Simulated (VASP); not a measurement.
Here is a VASP 6.6.1 calculation.

File INCAR:

```
  PREC = Accurate
  ENCUT = 520
  EDIFF = 1E-6
  ISMEAR = -1
  SIGMA = 0.08
  LREAL = False
  LASPH = True
  NELM = 60
  ALGO = Normal
  ISIF = 2
  LWAVE = False
  LCHARG = False
  GGA = PE
  NBANDS = 12
```

KPOINTS

```
regular mesh
0
Gamma
  11 11 11
```

The input POSCAR:

```
P
1.0
    0.0000000000      2.7401519736      2.7401519736
    2.7401519736      0.0000000000      2.7401519736
    2.7401519736      2.7401519736      0.0000000000
P
2
Direct
    0.0000000000      0.0000000000      0.0000000000
    0.2500000000      0.2500000000      0.2500000000
```

Potentials or basis: VASP PAW PBE potentials, release 64 (P).

Launch:

```sh
$ cat potpaw_PBE.64/P/POTCAR > POTCAR
$ mpirun -np 1 vasp_std > vasp.out
```

(1) Predict the band gap on the k mesh.

(2) Predict the pressure.

Answers

(1) zero (bands 5 and 6 overlap by 1.73 eV).

(2) -0.1 GPa.

Run time: the PBE single point behind this (2 atoms in its input) took 19 s on one MPI rank of AMD EPYC 7R13 (Zen 3). The host was shared, so the time is rough.
